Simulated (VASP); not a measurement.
# OsPd3 (Pm-3m) in VASP: further runs

Runs on OsPd3. Level: r2SCAN. Tasks: relaxation of cell and atoms, single point.

All numbers are computed with VASP 6.6.1; they aren't measurements. Logs are shortened: lines on timing, memory, paths and dates and some standing lists are left out, and cuts for length are marked.

## (1) The cell of the first run

It takes space group Pm-3m (No. 221, cubic). Conventional cell: a = 3.798 Å, b = 3.798 Å, c = 3.798 Å, α = 90.00°, β = 90.00°, γ = 90.00°. Within 3.5 Å of Pd (site symmetry 4/mmm) lie 8 Pd at 2.69 Å and 4 Os at 2.69 Å. Within 3.5 Å of Os (site symmetry m-3m) lie 12 Pd at 2.69 Å.

## (2) Relaxation of cell and atoms, r2SCAN

The input, POSCAR:

```
OsPd3
1.0
    3.7980409339      0.0000000000      0.0000000000
    0.0000000000      3.7980409339      0.0000000000
    0.0000000000      0.0000000000      3.7980409339
Pd Os
3 1
Direct
    0.0000000000      0.5000000000      0.5000000000
    0.5000000000      0.0000000000      0.5000000000
    0.5000000000      0.5000000000      0.0000000000
    0.0000000000      0.0000000000      0.0000000000
```

The input, INCAR.step1:

```
PREC = Accurate
ENCUT = 600
ISMEAR = 0
SIGMA = 0.1
LREAL = False
LASPH = True
NELM = 80
GGA = PE
ALGO = Normal
EDIFF = 1E-4
LWAVE = True
LCHARG = False
```

The input, INCAR.step2:

```
PREC = Accurate
ENCUT = 600
EDIFF = 1E-6
ISMEAR = 0
SIGMA = 0.1
LREAL = False
LASPH = True
NELM = 80
ALGO = Normal
ISIF = 3
LWAVE = False
LCHARG = False
METAGGA = R2SCAN
LMIXTAU = True
IBRION = 2
NSW = 90
EDIFFG = -0.04
ISTART = 1
```

The input, KPOINTS:

```
regular mesh
0
Gamma
  4 4 4
```

Potentials or basis: VASP PAW PBE potentials, release 64 (Pd, Os).

Started as:

```
$ cat potpaw_PBE.64/Pd/POTCAR potpaw_PBE.64/Os/POTCAR > POTCAR
$ cp INCAR.step1 INCAR
$ mpirun -np 1 vasp_std > vasp.out
$ cp INCAR.step2 INCAR
$ mpirun -np 1 vasp_std > vasp.out
```

OUTCAR:

```text
PREC = Accurate
   ENCUT = 600
   EDIFF = 1E-6
   ISMEAR = 0
   LREAL = False
   LASPH = True
   NELM = 80
   ISIF = 3
   METAGGA = R2SCAN
   IBRION = 2
   NSW = 90
   EDIFFG = -0.04
   ISTART = 1

 ion  position               nearest neighbor table
   1  0.000  0.500  0.500-   2 2.69   3 2.69   4 2.69   3 2.69   4 2.69   2 2.69   4 2.69   4 2.69
                             2 2.69   3 2.69   3 2.69   2 2.69
   2  0.500  0.000  0.500-   1 2.69   3 2.69   4 2.69   3 2.69   4 2.69   1 2.69   3 2.69   3 2.69
                             1 2.69   4 2.69   4 2.69   1 2.69
   3  0.500  0.500  0.000-   1 2.69   2 2.69   4 2.69   1 2.69   2 2.69   2 2.69   4 2.69   2 2.69
                             1 2.69   4 2.69   1 2.69   4 2.69
   4  0.000  0.000  0.000-   1 2.69   2 2.69   3 2.69   1 2.69   2 2.69   1 2.69   3 2.69   1 2.69
                             2 2.69   3 2.69   2 2.69   3 2.69

  LATTYP: Found a simple cubic cell.
 ALAT       =     3.7980409339

  Lattice vectors:

 A1 = (   3.7980409339,   0.0000000000,   0.0000000000)
 A2 = (   0.0000000000,   3.7980409339,   0.0000000000)
 A3 = (   0.0000000000,   0.0000000000,   3.7980409339)

Analysis of symmetry for initial positions (statically):
=====================================================================
 Subroutine PRICEL returns:
 Original cell was already a primitive cell.

 Routine SETGRP: Setting up the symmetry group for a
 simple cubic supercell.

 Subroutine GETGRP returns: Found 48 space group operations
 (whereof 48 operations were pure point group operations)
 out of a pool of 48 trial point group operations.

The static configuration has the point symmetry O_h .

Analysis of symmetry for dynamics (positions and initial velocities):
=====================================================================
 Subroutine PRICEL returns:
 Original cell was already a primitive cell.

 Routine SETGRP: Setting up the symmetry group for a
 simple cubic supercell.

 Subroutine GETGRP returns: Found 48 space group operations
 (whereof 48 operations were pure point group operations)
 out of a pool of 48 trial point group operations.

The dynamic configuration has the point symmetry O_h .

 Subroutine INISYM returns: Found 48 space group operations
 (whereof 48 operations are pure point group operations),
 and found     1 'primitive' translations

----------------------------------------------------------------------------------------

                                     Primitive cell

  volume of cell :      54.7872

  direct lattice vectors                    reciprocal lattice vectors
     3.798040934  0.000000000  0.000000000     0.263293634  0.000000000  0.000000000
     0.000000000  3.798040934  0.000000000     0.000000000  0.263293634  0.000000000
     0.000000000  0.000000000  3.798040934     0.000000000  0.000000000  0.263293634

  length of vectors
     3.798040934  3.798040934  3.798040934     0.263293634  0.263293634  0.263293634

  position of ions in fractional coordinates (direct lattice)
     0.000000000  0.500000000  0.500000000
     0.500000000  0.000000000  0.500000000
     0.500000000  0.500000000  0.000000000
     0.000000000  0.000000000  0.000000000

  ion indices of the primitive-cell ions
   primitive index   ion index
                 1           1
                 2           2
                 3           3
                 4           4

----------------------------------------------------------------------------------------

 KPOINTS: regular mesh

Automatic generation of k-mesh.
 Grid dimensions read from file:
 generate k-points for:    4    4    4

 Generating k-lattice:

  Cartesian coordinates                     Fractional coordinates (reciprocal lattice)
     0.065823409  0.000000000  0.000000000     0.250000000  0.000000000  0.000000000
     0.000000000  0.065823409  0.000000000     0.000000000  0.250000000  0.000000000
     0.000000000  0.000000000  0.065823409     0.000000000  0.000000000  0.250000000

  Length of vectors
     0.065823409  0.065823409  0.065823409

  Shift w.r.t. Gamma in fractional coordinates (k-lattice)
     0.000000000  0.000000000  0.000000000

 Subroutine IBZKPT returns following result:
 ===========================================

 Found     10 irreducible k-points:

 Following reciprocal coordinates:
            Coordinates               Weight
  0.000000  0.000000  0.000000      1.000000
  0.250000  0.000000  0.000000      6.000000
  0.500000  0.000000  0.000000      3.000000
  0.250000  0.250000  0.000000     12.000000
  0.500000  0.250000  0.000000     12.000000
  0.500000  0.500000  0.000000      3.000000
  0.250000  0.250000  0.250000      8.000000
  0.500000  0.250000  0.250000     12.000000
  0.500000  0.500000  0.250000      6.000000
  0.500000  0.500000  0.500000      1.000000
   k-points           NKPTS =     10   k-points in BZ     NKDIM =     10   number of bands    NBANDS=     23
   number of dos      NEDOS =    301   number of ions     NIONS =      4
   total plane-waves  NPLWV =  27000
   dimension x,y,z NGX =    30 NGY =   30 NGZ =   30
   dimension x,y,z NGXF=    60 NGYF=   60 NGZF=   60
   ions per type =               3   1
   NGX,Y,Z   is equivalent  to a cutoff of  13.13, 13.13, 13.13 a.u.
   NGXF,Y,Z  is equivalent  to a cutoff of  26.26, 26.26, 26.26 a.u.
 SYSTEM =  unknown system
   PREC   = accura    normal or accurate (medium, high low for compatibility)
   ISTART =      1    job   : 0-new  1-cont  2-samecut
   ICHARG =      0    charge: 1-file 2-atom 10-const
   ISPIN  =      1    spin polarized calculation?
   LNONCOLLINEAR =      F non collinear calculations
   LSORBIT =      F    spin-orbit coupling
   LASPH  =      T    aspherical Exc in radial PAW
   ENCUT  =  600.0 eV  44.10 Ry    6.64 a.u.   7.59  7.59  7.59*2*pi/ulx,y,z
   NELM   =     80;   NELMIN=  2; NELMDL=  0     # of ELM steps
   EDIFF  = 0.1E-05   stopping-criterion for ELM
   LREAL  =      F    real-space projection
   EDIFFG = -.4E-01   stopping-criterion for IOM
   NSW    =     90    number of steps for IOM
   IBRION =      2    ionic relax: 0-MD 1-quasi-New 2-CG
   NFREE  =      1    steps in history (QN), initial steepest desc. (CG)
   ISIF   =      3    stress and relaxation
   ISYM   =      2    0-nonsym 1-usesym 2-fastsym
   POTIM  = 0.5000    time-step for ionic-motion
   TEBEG  =    0.0;   TEEND  =   0.0 temperature during run
   PSTRESS=    0.0 pullay stress
   NELECT =      38.0000    total number of electrons
   NUPDOWN=      -1.0000    fix difference up-down
   EMIN   =  10.00;   EMAX   =-10.00  energy-range for DOS
   EFERMI =   0.00;   METHOD = LEGACY
   ISMEAR =     0;   SIGMA  =   0.10  broadening in eV -4-tet -1-fermi 0-gaus
   EFERMI_NEDOS =   21; number of points for ismear=-14 and -15
   IALGO  =     38    algorithm
   IMIX   =      4    mixing-type and parameters
     AMIX     =   0.40;   BMIX     =  1.00
     AMIX_MAG =   1.60;   BMIX_MAG =  1.00
  volume/ion in A,a.u.               =      13.70        92.43
  Fermi-wavevector in a.u.,A,eV,Ry     =   1.449138  2.738474 28.572244  2.100001
  Thomas-Fermi vector in A             =   2.566899
   LORBIT       =      0    0 simple, 1 ext, 2 COOP (PROOUT), +10 PAW based schemes
   METAGGA = R2SCAN    functional components
   LHFCALC =     F    Hartree Fock is set to
   AEXX    =    0.0000 exact exchange contribution
   IVDW    =     0    specifies the selected vdW correction
   LEPSILON=     F    determine dielectric tensor
   LRPA    =     F    only Hartree local field effects (RPA)
 conjugate gradient relaxation of ions
 non-spin polarized calculation
 Gauss-broadening in eV      SIGMA  =   0.10
  energy-cutoff  :      600.00
  volume of cell :       54.79
 maximum number of plane-waves:      1856
   NGX = 15   NGY = 15   NGZ = 15

--------------------------------------- Ionic step        1  -------------------------------------------

 number of electron      37.9999982 magnetization

 Free energy of the ion-electron system (eV)
  ---------------------------------------------------
  ext. energy  EPLUGINS =         0.00000000
  ---------------------------------------------------
  free energy    TOTEN  =      -119.95081081 eV

  energy without entropy =     -119.91909460  energy(sigma->0) =     -119.93495271

 E-fermi :  11.0423     XC(G=0): -14.9472

 val. band max:       10.9383273765   @ k =   0.2500   0.0000   0.0000
 cond. band min:      11.0426497366   @ k =   0.2500   0.2500   0.0000
 fundamental gap:      0.1043223601
 Fermi energy:        11.0423381378

 k-point     1 :       0.0000    0.0000    0.0000
  band No.  band energies     occupation
      1       1.6864      2.00000
      2       3.7862      2.00000
      3       3.7862      2.00000
      4       3.9934      2.00000
      5       4.2353      2.00000
      6       4.2353      2.00000
[... 15 lines left out ...]
     22      13.8659      0.00000
     23      13.8659      0.00000
[... 330 lines left out ...]
 POSITION                                       TOTAL-FORCE (eV/Angst)
 -----------------------------------------------------------------------------------
     -0.00000      1.94772      1.94772         0.000000     -0.000000      0.000000
      1.94772      0.00000      1.94772        -0.000000     -0.000000      0.000000
      1.94772      1.94772      0.00000        -0.000000      0.000000      0.000000
      0.00000      0.00000      0.00000        -0.000000      0.000000      0.000000
 -----------------------------------------------------------------------------------
    total drift:                                0.000000      0.000000     -0.000000

  FREE ENERGIE OF THE ION-ELECTRON SYSTEM (eV)
  ---------------------------------------------------
  free  energy   TOTEN  =      -120.1908439398 eV

  energy  without entropy=     -120.1553532843  energy(sigma->0) =     -120.17309861

--------------------------------------- Ionic step        4  -------------------------------------------

 number of electron      38.0000025 magnetization

 Free energy of the ion-electron system (eV)
  ---------------------------------------------------
  ext. energy  EPLUGINS =         0.00000000
  ---------------------------------------------------
  free energy    TOTEN  =      -120.19182658 eV

  energy without entropy =     -120.15657922  energy(sigma->0) =     -120.17420290

 E-fermi :   9.7831     XC(G=0): -14.4241

 val. band max:        9.7823256772   @ k =   0.2500   0.2500   0.0000
 cond. band min:       9.8295709539   @ k =   0.5000   0.5000   0.2500
 fundamental gap:      0.0472452766
 Fermi energy:         9.7830850845

 k-point     1 :       0.0000    0.0000    0.0000
  band No.  band energies     occupation
      1       1.0781      2.00000
      2       3.2731      2.00000
      3       3.2731      2.00000
      4       3.4677      2.00000
      5       3.6768      2.00000
      6       3.6768      2.00000
[... 15 lines left out ...]
     22      12.5982      0.00000
     23      12.5982      0.00000
[... 254 lines left out ...]
 POSITION                                       TOTAL-FORCE (eV/Angst)
 -----------------------------------------------------------------------------------
     -0.00000      1.94503      1.94503         0.000000     -0.000000      0.000000
      1.94503      0.00000      1.94503        -0.000000     -0.000000      0.000000
      1.94503      1.94503      0.00000        -0.000000      0.000000      0.000000
      0.00000      0.00000      0.00000        -0.000000      0.000000      0.000000
 -----------------------------------------------------------------------------------
    total drift:                                0.000000      0.000000     -0.000000

  FREE ENERGIE OF THE ION-ELECTRON SYSTEM (eV)
  ---------------------------------------------------
  free  energy   TOTEN  =      -120.1918265776 eV

  energy  without entropy=     -120.1565792177  energy(sigma->0) =     -120.17420290

 reached required accuracy - stopping structural energy minimisation
```

It took 2.2 min on 1 thread of Intel Xeon 6975P-C (Granite Rapids), shared host; peak memory 0.18 GiB.

Results:

* Free energy: -120.1918 eV
* Relaxed volume: 14.72 Å³/atom
* Relaxed cell: a = 3.890 Å, b = 3.890 Å, c = 3.890 Å, α = 90.00°, β = 90.00°, γ = 90.00°
* Space group after relaxing (to 0.1 Å): Pm-3m (No. 221)
* Energy gained by relaxing: 60.3 meV/atom
* Ionic steps: 4
* Pressure after relaxing: -0.1 GPa
* Band gap on the k mesh: zero (bands 19 and 20 overlap by 2.25 eV)

The path:
```csv
step,energy change (eV),largest force (eV/Å),pressure (GPa),volume (Å³)
1,0.0000,0.0000,20.60,54.79
2,0.8452,0.0000,-25.82,69.97
3,-0.2400,0.0000,-1.11,59.11
4,-0.2410,0.0000,-0.13,58.87
```

Final structure:
```cif
data_structure
_symmetry_space_group_name_H-M 'P 1'
_symmetry_Int_Tables_number 1
_cell_length_a 3.8901
_cell_length_b 3.8901
_cell_length_c 3.8901
_cell_angle_alpha 90.000
_cell_angle_beta 90.000
_cell_angle_gamma 90.000
_cell_volume 58.87
loop_
_atom_site_label
_atom_site_type_symbol
_atom_site_fract_x
_atom_site_fract_y
_atom_site_fract_z
_atom_site_occupancy
Pd1 Pd 0.00000 0.50000 0.50000 1
Pd2 Pd 0.50000 0.00000 0.50000 1
Pd3 Pd 0.50000 0.50000 0.00000 1
Os1 Os 0.00000 0.00000 0.00000 1
```

Levels at points of the mesh, in eV from the Fermi level:
```
           k point  band 15  band 16  band 17  band 18  band 19  band 20  band 21  band 22  band 23
(0.00, 0.00, 0.00)    -0.42    -0.42     0.57     0.57     1.44     1.44     1.44     2.82     2.82
(0.50, 0.00, 0.00)    -2.22    -1.46    -1.23    -1.23    -0.79    -0.42    -0.20     1.39     8.65
(0.50, 0.50, 0.00)    -2.72    -2.19    -2.03    -0.96    -0.81    -0.81     1.72     1.72     2.42
(0.50, 0.50, 0.50)    -0.79     0.35     0.35     0.35     0.51     0.51     0.59     0.73     0.73
```

Caveat: the k points lie up to 0.40 Å⁻¹ apart in the final cell, too coarse for converged energies and pressures of a metal; the PAW data sets were made with another functional, which shifts forces and pressure a little; spin-orbit coupling is left out, which moves the levels of the heavy elements.

## (3) Single point, r2SCAN

This run uses another cell than the first one, of 14.56 Å³/atom.

The input, POSCAR:

```
OsPd3
1.0
    3.8762883988      0.0000000000      0.0000000000
    0.0000000000      3.8762883988      0.0000000000
    0.0000000000      0.0000000000      3.8762883988
Pd Os
3 1
Direct
    0.0000000000      0.5000000000      0.5000000000
    0.5000000000      0.0000000000      0.5000000000
    0.5000000000      0.5000000000      0.0000000000
    0.0000000000      0.0000000000      0.0000000000
```

The input, INCAR.step1:

```
SYSTEM = OsPd3
ALGO = Normal
EDIFF = 1E-4
ENCUT = 520
GGA = PE
ISMEAR = 0
LASPH = .True.
LCHARG = .False.
LREAL = .False.
LWAVE = .True.
NBANDS = 27
NELM = 80
PREC = Accurate
SIGMA = 0.1
```

The input, INCAR.step2:

```
SYSTEM = OsPd3
ALGO = Normal
EDIFF = 1E-7
ENCUT = 520
ISIF = 2
ISMEAR = 0
ISTART = 1
LASPH = .True.
LCHARG = .False.
LMIXTAU = .True.
LREAL = .False.
LWAVE = .False.
METAGGA = R2SCAN
NBANDS = 27
NELM = 80
PREC = Accurate
SIGMA = 0.1
```

The input, KPOINTS:

```
k-points
0
Gamma
  12 12 12
  0 0 0
```

Potentials or basis: VASP PAW PBE potentials, release 64 (Pd, Os).

Started as:

```
$ cat potpaw_PBE.64/Pd/POTCAR potpaw_PBE.64/Os/POTCAR > POTCAR
$ cp INCAR.step1 INCAR
$ mpirun -np 1 vasp_std > vasp.out
$ cp INCAR.step2 INCAR
$ mpirun -np 1 vasp_std > vasp.out
```

Wall time 3.6 min (1 thread of Intel Xeon 6975P-C (Granite Rapids), shared host); peak memory 0.25 GiB.

The run converged. Its results:

```yaml
Free_energy: -120.4533 eV
Pressure: 0.7 GPa
Band_gap_on_the_k_mesh: zero (bands 19 and 20 overlap by 2.29 eV)
```

Levels at points of the mesh, in eV from the Fermi level:
```tsv
k point	band 15	band 16	band 17	band 18	band 19	band 20	band 21	band 22	band 23	band 24
(0.00, 0.00, 0.00)	-0.33	-0.33	0.70	0.70	1.58	1.58	1.58	2.95	2.95	2.95
(0.50, 0.00, 0.00)	-2.16	-1.39	-1.14	-1.14	-0.67	-0.33	-0.09	1.52	8.85	8.85
(0.50, 0.50, 0.00)	-2.67	-2.13	-1.97	-0.84	-0.71	-0.71	1.85	1.85	2.58	3.82
(0.50, 0.50, 0.50)	-0.71	0.46	0.46	0.46	0.62	0.62	0.62	0.66	0.86	0.86
```

Caveat: the PAW data sets were made with another functional, which shifts forces and pressure a little; spin-orbit coupling is left out, which moves the levels of the heavy elements.

The gap in the log of VASP goes by the Fermi energy; the results here count the filled bands.